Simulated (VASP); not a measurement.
# GaH in VASP: further runs, part 2 of 2

VASP 6.6.1.

## Step 3: Relaxation of cell and atoms, PBE

This run uses another cell than the first one, of 13.98 Å³/atom.

Contents of INCAR:

```
SYSTEM = GaH
PREC     = Accurate       ! precision mode
ENCUT    = 600            ! plane-wave cutoff, eV
EDIFF    = 1E-6           ! SCF threshold, eV
ISMEAR   = 0              ! smearing method
SIGMA    = 0.15           ! smearing width, eV
LREAL    = .False.        ! projectors in reciprocal space
LASPH    = .True.         ! aspherical terms in the spheres
NELM     = 60             ! most SCF steps
ALGO     = Normal         ! electronic algorithm
ISIF     = 3              ! what is computed and relaxed
LWAVE    = .False.        ! write WAVECAR
LCHARG   = .False.        ! write CHGCAR
GGA      = PE             ! functional
IBRION   = 2              ! ionic algorithm
NSW      = 36             ! ionic steps
EDIFFG   = -0.08          ! ionic threshold
```

Contents of KPOINTS:

```
Automatic mesh
0
Gamma
  5 3 3
  0 0 0
```

Contents of POSCAR:

```
GaH
1.0
    2.6882984000      0.0000000000      0.0000000000
    0.0000000000      4.4060050000      0.0000000000
   -0.2497936300      0.0000000000      4.7218574000
Ga H
2 2
Direct
    0.5452108900      0.7500000000      0.2996725000
    0.4547891100      0.2500000000      0.7003275000
    0.9881964400      0.7500000000      0.8155394600
    0.0118035600      0.2500000000      0.1844605400
```

Potentials or basis: VASP PAW PBE potentials, release 64 (Ga_d, H).

Command:

```sh
$ cat potpaw_PBE.64/Ga_d/POTCAR potpaw_PBE.64/H/POTCAR > POTCAR
$ mpirun -np 1 vasp_std > vasp.out
```

Wall time 12 min (1 thread of Intel Xeon 8259CL, shared host); peak memory 0.2 GiB.

The run converged. Its results:

- Free energy: -11.5204 eV
- Relaxed volume: 11.93 Å³/atom
- Relaxed cell: a = 3.067 Å, b = 3.476 Å, c = 4.625 Å, α = 90.00°, β = 104.59°, γ = 90.00°
- Space group after relaxing (to 0.1 Å): P2_1/m (No. 11)
- Energy gained by relaxing: 409.4 meV/atom
- Ionic steps: 32
- Pressure after relaxing: -0.3 GPa
- Largest force after relaxing: 0.031 eV/Å
- Band gap on the k mesh: zero (bands 14 and 15 overlap by 3.29 eV)

Forces on the atoms (eV/Å):
```
Ga  -0.006  0.000  0.030
Ga   0.006  0.000 -0.030
H    0.021  0.000  0.010
H   -0.021  0.000 -0.010
```

Stress tensor (GPa, compression positive):
```
 0.04  0.00 -0.16
 0.00 -0.45  0.00
-0.16  0.00 -0.49
```

The path:
| step | energy change (eV) | largest force (eV/Å) | pressure (GPa) | volume (Å³) |
| --- | --- | --- | --- | --- |
| 1 | 0.0000 | 0.5194 | -4.89 | 55.93 |
| 2 | -0.1924 | 0.5757 | -4.36 | 52.52 |
| 3 | -0.4632 | 0.6670 | 3.04 | 42.90 |
| 4 | -0.5858 | 0.3652 | 4.94 | 41.43 |
| 5 | -0.5938 | 0.3791 | 5.73 | 41.07 |
| 6 | -0.7721 | 0.4290 | 3.08 | 42.67 |
| 7 | -0.8275 | 0.4412 | 1.68 | 44.07 |
| 8 | -0.8305 | 0.4511 | 1.84 | 44.33 |
| 9 | -0.8338 | 0.4541 | 1.67 | 44.82 |
| 10 | -0.8979 | 0.4597 | -0.27 | 46.14 |
| 11 | -0.9716 | 0.5561 | -4.44 | 50.09 |
| 12 | -1.0067 | 0.6086 | -4.62 | 50.10 |
| 13 | -1.1180 | 0.7654 | -5.01 | 50.09 |
| 14 | -1.3216 | 0.7595 | -4.25 | 49.95 |
| 15 | -1.2323 | 1.3968 | 1.82 | 49.17 |
| 16 | -1.4035 | 0.6757 | -2.95 | 49.78 |
| 17 | -1.5088 | 0.4058 | -0.65 | 48.13 |
| 18 | -1.5396 | 0.1989 | 2.06 | 46.66 |
| 19 | -1.5769 | 0.2084 | 1.03 | 47.30 |
| 20 | -1.5951 | 0.2547 | 0.19 | 48.00 |
| 21 | -1.5961 | 0.2681 | 0.21 | 48.17 |
| 22 | -1.6052 | 0.1255 | -0.65 | 48.40 |
| 23 | -1.6053 | 0.1284 | -0.72 | 48.41 |
| 24 | -1.6099 | 0.1282 | -0.18 | 47.91 |
| 25 | -1.6138 | 0.1282 | 0.64 | 47.01 |
| 26 | -1.6186 | 0.0997 | 0.50 | 47.09 |
| 27 | -1.6274 | 0.1259 | 0.24 | 47.33 |
| 28 | -1.6225 | 0.2753 | -0.12 | 47.82 |
| 29 | -1.6287 | 0.1888 | 0.28 | 47.50 |
| 30 | -1.6326 | 0.1194 | -0.21 | 47.74 |
| 31 | -1.6346 | 0.0392 | -0.66 | 48.05 |
| 32 | -1.6376 | 0.0307 | -0.30 | 47.72 |

Final structure:
```cif
data_structure
_symmetry_space_group_name_H-M 'P 1'
_symmetry_Int_Tables_number 1
_cell_length_a 3.0673
_cell_length_b 3.4759
_cell_length_c 4.6249
_cell_angle_alpha 90.000
_cell_angle_beta 104.591
_cell_angle_gamma 90.000
_cell_volume 47.72
loop_
_atom_site_label
_atom_site_type_symbol
_atom_site_fract_x
_atom_site_fract_y
_atom_site_fract_z
_atom_site_occupancy
Ga1 Ga 0.62751 0.75000 0.28667 1
Ga2 Ga 0.37249 0.25000 0.71333 1
H1 H 0.23949 0.75000 0.89942 1
H2 H 0.76051 0.25000 0.10058 1
```

Levels at points of the mesh, in eV from the Fermi level:
| k point | band 11 | band 12 | band 13 | band 14 | band 15 | band 16 | band 17 | band 18 |
| --- | --- | --- | --- | --- | --- | --- | --- | --- |
| (0.00, 0.00, 0.00) | -11.24 | -3.90 | -3.54 | -0.42 | 1.62 | 6.25 | 6.32 | 9.01 |

Caveat: the k points lie up to 0.60 Å⁻¹ apart in the final cell, too coarse for converged energies and pressures of a metal; a cell axis changed by over 15 % at a fixed basis, so the end point is rough.

## Step 4: Relaxation of cell and atoms, PBE

This run uses another cell than the first one, of 17.36 Å³/atom.

Contents of INCAR:

```
SYSTEM = GaH
PREC = Accurate
ENCUT = 600
EDIFF = 1E-7
ISMEAR = 0
SIGMA = 0.1
LREAL = .FALSE.
LASPH = .TRUE.
NELM = 60
ALGO = Fast
ISIF = 3
LWAVE = .FALSE.
LCHARG = .FALSE.
GGA = PE
IBRION = 2
NSW = 100
EDIFFG = -0.01
```

Contents of KPOINTS:

```
Automatic mesh
0
G
  12 8 8
  0 0 0
```

Contents of POSCAR:

```
GaH
1.0
    2.8713702235      0.0000000000      0.0000000000
    0.0169482252      4.5718341146      0.0000000000
    0.8104118816      0.0482321766      5.2903040923
Ga H
2 2
Direct
    0.9747618581      0.2488664511      0.6039268624
    0.0252381419      0.7511335489      0.3960731376
    0.4126212966      0.2466823434      0.8061193984
    0.5873787034      0.7533176566      0.1938806016
```

Command:

```sh
$ cat potpaw_PBE.64/Ga_d/POTCAR potpaw_PBE.64/H/POTCAR > POTCAR
$ mpirun -np 1 vasp_std > vasp.out
```

Run time: 54 min. Hardware: 1 thread of Oxide Virtual Turin-like, shared host; peak memory 0.62 GiB.

It converged, with:

| Property | Result |
| --- | --- |
| Free energy | -11.6967 eV |
| Relaxed volume | 17.48 Å³/atom |
| Relaxed cell | a = 2.889 Å, b = 4.528 Å, c = 5.412 Å, α = 89.56°, β = 81.07°, γ = 90.01° |
| Space group after relaxing (to 0.1 Å) | P2_1/m (No. 11) |
| Energy gained by relaxing | 1.7 meV/atom |
| Ionic steps | 13 |
| Pressure after relaxing | 0.0 GPa |
| Largest force after relaxing | 0.007 eV/Å |
| Band gap on the k mesh | zero (bands 14 and 15 overlap by 0.18 eV) |

Forces on the atoms (eV/Å):
```
Ga  -0.001 -0.003  0.002
Ga   0.001  0.003 -0.002
H   -0.007  0.001  0.001
H    0.007 -0.001 -0.001
```

Step by step:
```
step  energy change (eV)  largest force (eV/Å)  pressure (GPa)  volume (Å³)
   1              0.0000                0.1591            0.34        69.45
   2             -0.0030                0.1097            0.12        69.82
   3             -0.0049                0.0482           -0.12        70.26
   4             -0.0052                0.0211           -0.22        70.47
   5             -0.0062                0.0143           -0.11        70.25
   6             -0.0066                0.0196            0.04        69.96
   7             -0.0068                0.0128            0.01        70.00
   8             -0.0069                0.0124           -0.02        70.05
   9             -0.0069                0.0130           -0.02        70.02
  10             -0.0069                0.0104           -0.04        70.02
  11             -0.0069                0.0102            0.03        69.95
  12             -0.0069                0.0103            0.03        69.94
  13             -0.0069                0.0074            0.03        69.93
```

Final structure:
```
Ga H
1.0
     2.88862   -0.00571    0.00675
     0.00803    4.52804   -0.00254
     0.82757    0.04315    5.34856
Ga H
2 2
Direct
  0.96915 0.24901 0.60970
  0.03085 0.75099 0.39030
  0.41106 0.24704 0.80716
  0.58894 0.75296 0.19284
```

Levels at points of the mesh, in eV from the Fermi level:
| k point | band 11 | band 12 | band 13 | band 14 | band 15 | band 16 | band 17 | band 18 |
| --- | --- | --- | --- | --- | --- | --- | --- | --- |
| (0.00, 0.00, 0.00) | -10.43 | -7.29 | -3.07 | -1.86 | 0.64 | 4.51 | 4.85 | 5.11 |
| (0.50, 0.00, 0.00) | -6.06 | -5.94 | -4.38 | -1.05 | 0.94 | 1.98 | 3.05 | 4.13 |
| (0.00, 0.50, 0.00) | -9.00 | -8.99 | -3.21 | -3.18 | 2.25 | 2.27 | 7.78 | 7.78 |
| (0.50, 0.50, 0.00) | -5.19 | -5.18 | -4.24 | -4.24 | 1.69 | 1.70 | 2.65 | 2.66 |
| (0.00, 0.00, 0.50) | -10.19 | -7.89 | -2.43 | -1.71 | -0.15 | 3.73 | 5.79 | 7.22 |
| (0.50, 0.00, 0.50) | -5.86 | -5.86 | -4.67 | -1.48 | 1.00 | 2.26 | 3.72 | 3.88 |
| (0.00, 0.50, 0.50) | -8.89 | -8.88 | -3.90 | -3.88 | 4.93 | 4.98 | 6.85 | 6.86 |
| (0.50, 0.50, 0.50) | -5.16 | -5.14 | -4.18 | -4.17 | 1.21 | 1.22 | 2.15 | 2.16 |

## Step 5: The runs side by side

```tsv
task	cell	k mesh	cutoff (eV)	smearing	gap on the mesh (eV)	pressure (GPa)	relaxed volume (Å³/atom)	largest force (eV/Å)
single point	a = 3.094, b = 3.438, c = 4.622 Å, angles 90.0, 105.3, 90.0°, 4 atoms, atomic positions A	5 × 3 × 3	520	gaussian 0.15 eV	none	0.2	-	0.02
relaxation of cell and atoms	relaxed from a = 2.688, b = 4.406, c = 4.728 Å, angles 90.0, 93.0, 90.0°, 4 atoms, atomic positions B	5 × 3 × 3	600	gaussian 0.15 eV	none	-0.3	11.93	0.03
relaxation of cell and atoms	relaxed from a = 2.871, b = 4.572, c = 5.352 Å, angles 89.5, 81.3, 89.8°, 4 atoms, atomic positions C	12 × 8 × 8	600	gaussian 0.1 eV	none	0.0	17.48	0.01
```

Alike in all rows: level PBE; potentials or basis VASP PAW PBE potentials, release 64 (Ga_d, H); no spin polarisation.

Caveats: some runs use coarse meshes; a cell axis changed by over 15 % at a fixed basis, so the end point is rough (at least some runs).

Absolute energies hang on the potentials; compare differences alone.
